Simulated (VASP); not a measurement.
# TiAl (Pm-3m) in VASP: further runs

TiAl is run at these levels: revPBE, PBEsol, PBEsol+D3(BJ); tasks: band structure, equation of state, elastic constants, vibrations by perturbation theory.

All numbers are computed with VASP 6.6.1; they aren't measurements. Logs are shortened: lines on timing, memory, paths and dates and some standing lists are left out, and cuts for length are marked.

## 1. The cell of the first run

Symmetry: Pm-3m, No. 221, cubic system. Conventional cell: a = 3.179 Å, b = 3.179 Å, c = 3.179 Å, α = 90.00°, β = 90.00°, γ = 90.00°. Within 3.6 Å of Ti (site symmetry m-3m) lie 8 Al at 2.75 Å and 6 Ti at 3.18 Å. Within 3.6 Å of Al (site symmetry m-3m) lie 8 Ti at 2.75 Å and 6 Al at 3.18 Å.

## 2. Band structure, revPBE

Contents of INCAR:

```
GGA = RE
ISMEAR = 1
SIGMA = 0.1
LWAVE = F
LCHARG = F
NBANDS = 23
PREC = Accurate
LASPH = T
LREAL = F
ALGO = Normal
EDIFF = 1E-6
NELM = 120
GGA_COMPAT = F
ENCUT = 320
LMAXMIX = 4
```

Contents of KPOINTS:

```
Automatic mesh
0
Gamma
  9 9 9
  0 0 0
```

Contents of KPOINTS_OPT:

```
path GXMGRX,MR
12
line-mode
reciprocal
 0.0000000000  0.0000000000  0.0000000000  G
 0.0000000000  0.5000000000  0.0000000000  X

 0.0000000000  0.5000000000  0.0000000000  X
 0.5000000000  0.5000000000  0.0000000000  M

 0.5000000000  0.5000000000  0.0000000000  M
 0.0000000000  0.0000000000  0.0000000000  G

 0.0000000000  0.0000000000  0.0000000000  G
 0.5000000000  0.5000000000  0.5000000000  R

 0.5000000000  0.5000000000  0.5000000000  R
 0.0000000000  0.5000000000  0.0000000000  X

 0.5000000000  0.5000000000  0.0000000000  M
 0.5000000000  0.5000000000  0.5000000000  R
```

Contents of POSCAR:

```
TiAl
1.0
    3.1790640000      0.0000000000      0.0000000000
    0.0000000000      3.1790640000      0.0000000000
    0.0000000000      0.0000000000      3.1790640000
Ti Al
1 1
Direct
    0.0000000000      0.0000000000      0.0000000000
    0.5000000000      0.5000000000      0.5000000000
```

Potentials or basis: VASP PAW PBE potentials, release 64 (Ti_sv, Al).

Command:

```
> cat potpaw_PBE.64/Ti_sv/POTCAR potpaw_PBE.64/Al/POTCAR > POTCAR
> mpirun -np 1 vasp_std > vasp.out
```

OUTCAR:

```text
GGA = RE
   ISMEAR = 1
   PREC = Accurate
   LASPH = T
   LREAL = F
   EDIFF = 1E-6
   NELM = 120
   ENCUT = 320

 Found     35 irreducible k-points:

 Following reciprocal coordinates:
            Coordinates               Weight
  0.000000  0.000000  0.000000      1.000000
  0.111111  0.000000  0.000000      6.000000
  0.222222  0.000000  0.000000      6.000000
  0.333333  0.000000  0.000000      6.000000
  0.444444  0.000000  0.000000      6.000000
  0.111111  0.111111  0.000000     12.000000
   k-points           NKPTS =     35   k-points in BZ     NKDIM =     35   number of bands    NBANDS=     23
   number of dos      NEDOS =    301   number of ions     NIONS =      2
   total plane-waves  NPLWV =   8000
   dimension x,y,z NGX =    20 NGY =   20 NGZ =   20
   dimension x,y,z NGXF=    40 NGYF=   40 NGZF=   40
   ions per type =               1   1
   NGX,Y,Z   is equivalent  to a cutoff of  10.46, 10.46, 10.46 a.u.
   NGXF,Y,Z  is equivalent  to a cutoff of  20.92, 20.92, 20.92 a.u.
 SYSTEM =  unknown system
   PREC   = accura    normal or accurate (medium, high low for compatibility)
   ISTART =      0    job   : 0-new  1-cont  2-samecut
   ICHARG =      2    charge: 1-file 2-atom 10-const
   ISPIN  =      1    spin polarized calculation?
   LNONCOLLINEAR =      F non collinear calculations
   LSORBIT =      F    spin-orbit coupling
   LASPH  =      T    aspherical Exc in radial PAW
   ENCUT  =  320.0 eV  23.52 Ry    4.85 a.u.   4.64  4.64  4.64*2*pi/ulx,y,z
   NELM   =    120;   NELMIN=  2; NELMDL= -5     # of ELM steps
   EDIFF  = 0.1E-05   stopping-criterion for ELM
   LREAL  =      F    real-space projection
   EDIFFG = 0.1E-04   stopping-criterion for IOM
   NSW    =      0    number of steps for IOM
   IBRION =     -1    ionic relax: 0-MD 1-quasi-New 2-CG
   NFREE  =      0    steps in history (QN), initial steepest desc. (CG)
   ISIF   =      2    stress and relaxation
   ISYM   =      2    0-nonsym 1-usesym 2-fastsym
   POTIM  = 0.5000    time-step for ionic-motion
   TEBEG  =    0.0;   TEEND  =   0.0 temperature during run

   SCALEE = 1.0000    scale energy and forces
   PSTRESS=    0.0 pullay stress
   NELECT =      15.0000    total number of electrons
   NUPDOWN=      -1.0000    fix difference up-down
   EMIN   =  10.00;   EMAX   =-10.00  energy-range for DOS
   EFERMI =   0.00;   METHOD = LEGACY
   ISMEAR =     1;   SIGMA  =   0.10  broadening in eV -4-tet -1-fermi 0-gaus
   EFERMI_NEDOS =   21; number of points for ismear=-14 and -15
   IALGO  =     38    algorithm
   IMIX   =      4    mixing-type and parameters
     AMIX     =   0.40;   BMIX     =  1.00
     AMIX_MAG =   1.60;   BMIX_MAG =  1.00
  volume/ion in A,a.u.               =      16.06       108.41
  Fermi-wavevector in a.u.,A,eV,Ry     =   1.270007  2.399964 21.945065  1.612917
  Thomas-Fermi vector in A             =   2.403017
   LORBIT       =      0    0 simple, 1 ext, 2 COOP (PROOUT), +10 PAW based schemes
   GGA     = RE    functional components
   LHFCALC =     F    Hartree Fock is set to
   AEXX    =    0.0000 exact exchange contribution
   IVDW    =     0    specifies the selected vdW correction
   LEPSILON=     F    determine dielectric tensor
   LRPA    =     F    only Hartree local field effects (RPA)

   CSHIFT  =0.1000    complex shift for real part using Kramers Kronig

   OMEGAMAX=  -1.0    maximum frequency
 non-spin polarized calculation
 Methfessel and Paxton  Order N= 1 SIGMA  =   0.10
  energy-cutoff  :      320.00
  volume of cell :       32.13
 maximum number of plane-waves:       437
 NGX is ok and might be reduce to    20
   NGX =  9   NGY =  9   NGZ =  9

 number of electron      15.0000017 magnetization

 Free energy of the ion-electron system (eV)
  ---------------------------------------------------
  ext. energy  EPLUGINS =         0.00000000
  ---------------------------------------------------
  free energy    TOTEN  =       -11.56462708 eV

  energy without entropy =      -11.56221528  energy(sigma->0) =      -11.56382315

 E-fermi :   8.8634     XC(G=0): -11.0249

 val. band max:        8.8578903509   @ k =   0.3333   0.2222   0.0000
 cond. band min:       8.9183801282   @ k =   0.3333   0.2222   0.1111
 fundamental gap:      0.0604897773
 Fermi energy:         8.8633874569

 k-point     1 :       0.0000    0.0000    0.0000
  band No.  band energies     occupation
      1     -48.1175      2.00000
      2     -24.2921      2.00000
      3     -24.2921      2.00000
      4     -24.2921      2.00000
      5      -0.3913      2.00000
      6       7.4127      2.00000
[... 11 lines left out ...]
     18      26.8736      0.00000
     19      26.8736      0.00000

 k-point     2 :       0.1111    0.0000    0.0000
  band No.  band energies     occupation
      1     -48.1158      2.00000
      2     -24.3120      2.00000
      3     -24.2905      2.00000
      4     -24.2905      2.00000
      5      -0.1958      2.00000
      6       7.2981      2.00000
[... 11 lines left out ...]
     18      24.9895      0.00000
     19      26.2976      0.00000

 k-point     3 :       0.2222    0.0000    0.0000
  band No.  band energies     occupation
      1     -48.1111      2.00000
      2     -24.3621      2.00000
      3     -24.2860      2.00000
      4     -24.2860      2.00000
      5       0.3776      2.00000
      6       6.7281      2.00000
[... 11 lines left out ...]
     18      23.6209      0.00000
     19      25.3459      0.00000

 k-point     4 :       0.3333    0.0000    0.0000
  band No.  band energies     occupation
      1     -48.1060      2.00000
      2     -24.4192      2.00000
      3     -24.2807      2.00000
      4     -24.2807      2.00000
      5       1.2889      2.00000
      6       5.5301      2.00000
[... 11 lines left out ...]
     18      24.3412      0.00000
     19      24.7610      0.00000

 k-point     5 :       0.4444    0.0000    0.0000
  band No.  band energies     occupation
      1     -48.1024      2.00000
      2     -24.4554      2.00000
      3     -24.2771      2.00000
      4     -24.2771      2.00000
      5       2.4357      2.00000
      6       4.1124      2.00000
[... 11 lines left out ...]
     18      23.1337      0.00000
     19      24.5045      0.00000

 k-point     6 :       0.1111    0.1111    0.0000
  band No.  band energies     occupation
      1     -48.1138      2.00000
      2     -24.3111      2.00000
      3     -24.3089      2.00000
      4     -24.2885      2.00000
      5      -0.0033      2.00000
      6       7.3267      2.00000
[... 11 lines left out ...]
     18      25.0386      0.00000
     19      25.0471      0.00000

 [... further k-points ...]

 [bands above 19 left out]

------------------------ aborting loop because EDIFF is reached ----------------------------------------

  FORCE on cell =-STRESS in cart. coord.  units (eV):
  Direction    XX          YY          ZZ          XY          YZ          ZX
  --------------------------------------------------------------------------------------
  -------------------------------------------------------------------------------------
  Total        0.4891311      0.4891311      0.4891311     -0.0000000     -0.0000000     -0.0000000
  in kB       24.3914764     24.3914764     24.3914764     -0.0000000     -0.0000000     -0.0000000
  external PRESSURE =      24.3914764 kB  Pullay stress =       0.0000000 kB

 VOLUME and BASIS-vectors are now :
 -----------------------------------------------------------------------------
  energy-cutoff  :      320.00
  volume of cell :       32.13
      direct lattice vectors                 reciprocal lattice vectors
     3.179064000  0.000000000  0.000000000     0.314557996  0.000000000  0.000000000
     0.000000000  3.179064000  0.000000000     0.000000000  0.314557996  0.000000000
     0.000000000  0.000000000  3.179064000     0.000000000  0.000000000  0.314557996

 POSITION                                       TOTAL-FORCE (eV/Angst)
 -----------------------------------------------------------------------------------
      0.00000      0.00000      0.00000         0.000000      0.000000      0.000000
      1.58953      1.58953      1.58953         0.000000      0.000000      0.000000
 -----------------------------------------------------------------------------------
    total drift:                               -0.000000      0.000000      0.000000

  FREE ENERGIE OF THE ION-ELECTRON SYSTEM (eV)
  ---------------------------------------------------
  free  energy   TOTEN  =       -11.5646270795 eV

  energy  without entropy=      -11.5622152823  energy(sigma->0) =      -11.56382315
```

Wall time 9.2 s (1 thread of Intel Xeon 6975P-C (Granite Rapids), shared host); peak memory 0.14 GiB.

Results:

```
Free energy             : -11.5646 eV
Pressure                : 2.4 GPa
Band gap along the path : zero within the smearing
```

Levels at the corners of the path, in eV from the Fermi level:
| point | band 3 | band 4 | band 5 | band 6 | band 7 | band 8 | band 9 | band 10 | band 11 | band 12 |
| --- | --- | --- | --- | --- | --- | --- | --- | --- | --- | --- |
| Γ | -33.16 | -33.16 | -9.25 | -1.45 | -1.45 | 1.81 | 1.81 | 1.81 | 4.42 | 4.42 |
| X | -33.14 | -33.14 | -6.04 | -5.18 | -0.56 | 0.16 | 0.16 | 2.02 | 2.98 | 6.47 |
| X | -33.14 | -33.14 | -6.04 | -5.18 | -0.56 | 0.16 | 0.16 | 2.02 | 2.98 | 6.47 |
| M | -33.30 | -33.13 | -5.00 | -2.13 | -2.13 | -1.46 | 0.72 | 0.72 | 2.72 | 4.73 |
| M | -33.30 | -33.13 | -5.00 | -2.13 | -2.13 | -1.46 | 0.72 | 0.72 | 2.72 | 4.73 |
| Γ | -33.16 | -33.16 | -9.25 | -1.45 | -1.45 | 1.81 | 1.81 | 1.81 | 4.42 | 4.42 |
| Γ | -33.16 | -33.16 | -9.25 | -1.45 | -1.45 | 1.81 | 1.81 | 1.81 | 4.42 | 4.42 |
| R | -33.28 | -33.28 | -3.09 | -3.09 | -3.09 | 0.69 | 2.78 | 2.78 | 2.89 | 2.89 |
| R | -33.28 | -33.28 | -3.09 | -3.09 | -3.09 | 0.69 | 2.78 | 2.78 | 2.89 | 2.89 |
| X | -33.14 | -33.14 | -6.04 | -5.18 | -0.56 | 0.16 | 0.16 | 2.02 | 2.98 | 6.47 |
| M | -33.30 | -33.13 | -5.00 | -2.13 | -2.13 | -1.46 | 0.72 | 0.72 | 2.72 | 4.73 |
| R | -33.28 | -33.28 | -3.09 | -3.09 | -3.09 | 0.69 | 2.78 | 2.78 | 2.89 | 2.89 |

Caveat: the cutoff is under 1.25 times the usual one of these potentials, so pressure, stress and relaxed cells hold a basis-set (Pulay) error; the PAW data sets were made with another functional, which shifts forces and pressure a little.

## 3. Band structure, revPBE

Contents of INCAR:

```
GGA = RE
ISMEAR = 1
SIGMA = 0.05
LWAVE = F
LCHARG = F
NBANDS = 33
PREC = Accurate
LASPH = T
LREAL = F
ALGO = Normal
EDIFF = 1E-7
NELM = 120
GGA_COMPAT = F
ENCUT = 550
LMAXMIX = 4
```

Contents of KPOINTS:

```
Automatic mesh
0
Gamma
  14 14 14
  0 0 0
```

KPOINTS_OPT is that of step 2.

POSCAR is that of step 2.

Potentials or basis: VASP PAW PBE potentials, release 64 (Ti_sv, Al).

Command:

```
> cat potpaw_PBE.64/Ti_sv/POTCAR potpaw_PBE.64/Al/POTCAR > POTCAR
> mpirun -np 1 vasp_std > vasp.out
```

It took 34 s on 1 thread of Intel Xeon 6975P-C (Granite Rapids), shared host; peak memory 0.28 GiB.

The run converged. Its results:

```
Free energy             : -11.5841 eV
Pressure                : 2.6 GPa
Band gap along the path : zero within the smearing
```

Levels at the corners of the path, in eV from the Fermi level:
| point | band 4 | band 5 | band 6 | band 7 | band 8 | band 9 | band 10 | band 11 |
| --- | --- | --- | --- | --- | --- | --- | --- | --- |
| Γ | -33.17 | -9.31 | -1.47 | -1.47 | 1.80 | 1.80 | 1.80 | 4.40 |
| X | -33.16 | -6.07 | -5.23 | -0.58 | 0.14 | 0.14 | 2.00 | 2.96 |
| X | -33.16 | -6.07 | -5.23 | -0.58 | 0.14 | 0.14 | 2.00 | 2.96 |
| M | -33.14 | -5.02 | -2.15 | -2.15 | -1.50 | 0.70 | 0.70 | 2.70 |
| M | -33.14 | -5.02 | -2.15 | -2.15 | -1.50 | 0.70 | 0.70 | 2.70 |
| Γ | -33.17 | -9.31 | -1.47 | -1.47 | 1.80 | 1.80 | 1.80 | 4.40 |
| Γ | -33.17 | -9.31 | -1.47 | -1.47 | 1.80 | 1.80 | 1.80 | 4.40 |
| R | -33.30 | -3.12 | -3.12 | -3.12 | 0.67 | 2.77 | 2.77 | 2.87 |
| R | -33.30 | -3.12 | -3.12 | -3.12 | 0.67 | 2.77 | 2.77 | 2.87 |
| X | -33.16 | -6.07 | -5.23 | -0.58 | 0.14 | 0.14 | 2.00 | 2.96 |
| M | -33.14 | -5.02 | -2.15 | -2.15 | -1.50 | 0.70 | 0.70 | 2.70 |
| R | -33.30 | -3.12 | -3.12 | -3.12 | 0.67 | 2.77 | 2.77 | 2.87 |

Caveat: the PAW data sets were made with another functional, which shifts forces and pressure a little.

## 4. Equation of state, PBEsol

Contents of POSCAR.step1:

```
TiAl
1.0
    3.0806786718      0.0000000000      0.0000000000
    0.0000000000      3.0806786718      0.0000000000
    0.0000000000      0.0000000000      3.0806786718
Ti Al
1 1
Direct
    0.0000000000      0.0000000000      0.0000000000
    0.5000000000      0.5000000000      0.5000000000
```

Contents of POSCAR.step2:

```
TiAl
1.0
    3.1141669331      0.0000000000      0.0000000000
    0.0000000000      3.1141669331      0.0000000000
    0.0000000000      0.0000000000      3.1141669331
Ti Al
1 1
Direct
    0.0000000000      0.0000000000      0.0000000000
    0.5000000000      0.5000000000      0.5000000000
```

Contents of POSCAR.step3:

```
TiAl
1.0
    3.1469500468      0.0000000000      0.0000000000
    0.0000000000      3.1469500468      0.0000000000
    0.0000000000      0.0000000000      3.1469500468
Ti Al
1 1
Direct
    0.0000000000      0.0000000000      0.0000000000
    0.5000000000      0.5000000000      0.5000000000
```

Contents of POSCAR.step4:

```
TiAl
1.0
    3.1790640000      0.0000000000      0.0000000000
    0.0000000000      3.1790640000      0.0000000000
    0.0000000000      0.0000000000      3.1790640000
Ti Al
1 1
Direct
    0.0000000000      0.0000000000      0.0000000000
    0.5000000000      0.5000000000      0.5000000000
```

Contents of POSCAR.step5:

```
TiAl
1.0
    3.2105419283      0.0000000000      0.0000000000
    0.0000000000      3.2105419283      0.0000000000
    0.0000000000      0.0000000000      3.2105419283
Ti Al
1 1
Direct
    0.0000000000      0.0000000000      0.0000000000
    0.5000000000      0.5000000000      0.5000000000
```

Contents of POSCAR.step6:

```
TiAl
1.0
    3.2414144177      0.0000000000      0.0000000000
    0.0000000000      3.2414144177      0.0000000000
    0.0000000000      0.0000000000      3.2414144177
Ti Al
1 1
Direct
    0.0000000000      0.0000000000      0.0000000000
    0.5000000000      0.5000000000      0.5000000000
```

Contents of POSCAR.step7:

```
TiAl
1.0
    3.2717097663      0.0000000000      0.0000000000
    0.0000000000      3.2717097663      0.0000000000
    0.0000000000      0.0000000000      3.2717097663
Ti Al
1 1
Direct
    0.0000000000      0.0000000000      0.0000000000
    0.5000000000      0.5000000000      0.5000000000
```

Contents of INCAR:

```
GGA = PS
ISMEAR = 1
SIGMA = 0.1
LWAVE = F
LCHARG = F
ISIF = 2
NSW = 0
ENCUT = 620
PREC = Accurate
LASPH = T
LREAL = F
ALGO = Normal
EDIFF = 1E-7
NELM = 120
GGA_COMPAT = F
```

Contents of KPOINTS:

```
k-points
0
Gamma
  10 10 10
```

Potentials or basis: VASP PAW PBE potentials, release 64 (Ti_sv_GW, Al_GW).

Command:

```
> cat potpaw_PBE.64/Ti_sv_GW/POTCAR potpaw_PBE.64/Al_GW/POTCAR > POTCAR
> cp POSCAR.step1 POSCAR
> mpirun -np 1 vasp_std > vasp.out
> cp POSCAR.step2 POSCAR
> mpirun -np 1 vasp_std > vasp.out
> cp POSCAR.step3 POSCAR
> mpirun -np 1 vasp_std > vasp.out
> cp POSCAR.step4 POSCAR
> mpirun -np 1 vasp_std > vasp.out
> cp POSCAR.step5 POSCAR
> mpirun -np 1 vasp_std > vasp.out
> cp POSCAR.step6 POSCAR
> mpirun -np 1 vasp_std > vasp.out
> cp POSCAR.step7 POSCAR
> mpirun -np 1 vasp_std > vasp.out
```

Wall time 4.6 min (1 thread of Intel Xeon Platinum 8488C (Sapphire Rapids), shared host); peak memory 0.2 GiB.

It converged, with:

- Equilibrium volume: 15.71 Å³/atom
- Bulk modulus: 119 GPa
- Pressure derivative of the bulk modulus: 4.0

Energy against volume, from the lowest point:
```
volume (Å³/atom)  energy (meV/atom)
          14.619              31.34
          15.101               9.00
          15.583               0.00
          16.065               2.44
          16.546              14.70
          17.028              35.36
          17.510              63.21
```

Caveat: the PAW data sets were made with another functional, which shifts forces and pressure a little.

## 5. Elastic constants, PBEsol+D3(BJ)

Contents of INCAR:

```
SYSTEM = TiAl
  PREC = Accurate
  ENCUT = 600
  EDIFF = 1E-8
  ISMEAR = 1
  SIGMA = 0.1
  LREAL = .False.
  LASPH = .True.
  NELM = 80
  ALGO = Normal
  ISIF = 3
  LWAVE = .False.
  LCHARG = .False.
  GGA = PS
  IVDW = 12
  NBANDS = 14
  IBRION = 6
  NFREE = 2
  POTIM = 0.015
  NSW = 1
```

Contents of KPOINTS:

```
Automatic mesh
0
Gamma
  6 6 6
  0 0 0
```

POSCAR is that of step 3.

Potentials or basis: VASP PAW PBE potentials, release 64 (Ti_sv, Al).

Command:

```
> cat potpaw_PBE.64/Ti_sv/POTCAR potpaw_PBE.64/Al/POTCAR > POTCAR
> mpirun -np 1 vasp_std > vasp.out
```

It took 9.9 min on 1 thread of Intel Xeon 8259CL, shared host; peak memory 0.23 GiB.

Results (log left out):

```yaml
Elastic_constants_C11_C12_C44: 72, 113, 76 GPa
Voigt_bulk_modulus: 100 GPa
Highest_phonon_frequency_at_Γ: 312 cm⁻¹
Dispersion_energy_per_atom: -0.474 eV
```

Phonon frequencies in cm⁻¹ (negative: imaginary):
```
              q point        frequencies
(0.000, 0.000, 0.000)  0 0 0 312 312 312
```

Elastic tensor in Voigt notation (GPa, in the Cartesian axes of the cell as first typed):
```
 72 113 113   0   0   0
113  72 113   0   0   0
113 113  72   0   0   0
  0   0   0  76   0   0
  0   0   0   0  76   0
  0   0   0   0   0  76
```

Clamped-ion elastic tensor (GPa):
```
 72 113 113   0   0   0
113  72 113   0   0   0
113 113  72   0   0   0
  0   0   0  76   0   0
  0   0   0   0  76   0
  0   0   0   0   0  76
```

On the elastic constants: the cell is under a tension of 7.4 GPa (a pressure of −7.4 GPa), the mean of the first three numbers on OUTCAR's first "in kB" line. That line isn't among those quoted here. VASP's IBRION = 6 tables leave the pressure out of the nine constants of the upper-left block (C11, C12, …, C33). This is a convention, and it matters only for a stressed cell: the moduli and the test of stability need the slopes of stress against strain, which include it. So 7.4 GPa was taken from those nine, and the others, such as C44, are unchanged. That makes C11 72 GPa in place of 80, and the Voigt bulk modulus 100 GPa in place of 107.

Caveat: the cell is under stress, which shifts elastic constants; the elastic tensor has a negative eigenvalue, so either the cell is unstable as it stands or the mesh is too thin; the PAW data sets were made with another functional, which shifts forces and pressure a little.

[end of part 1 of 2]
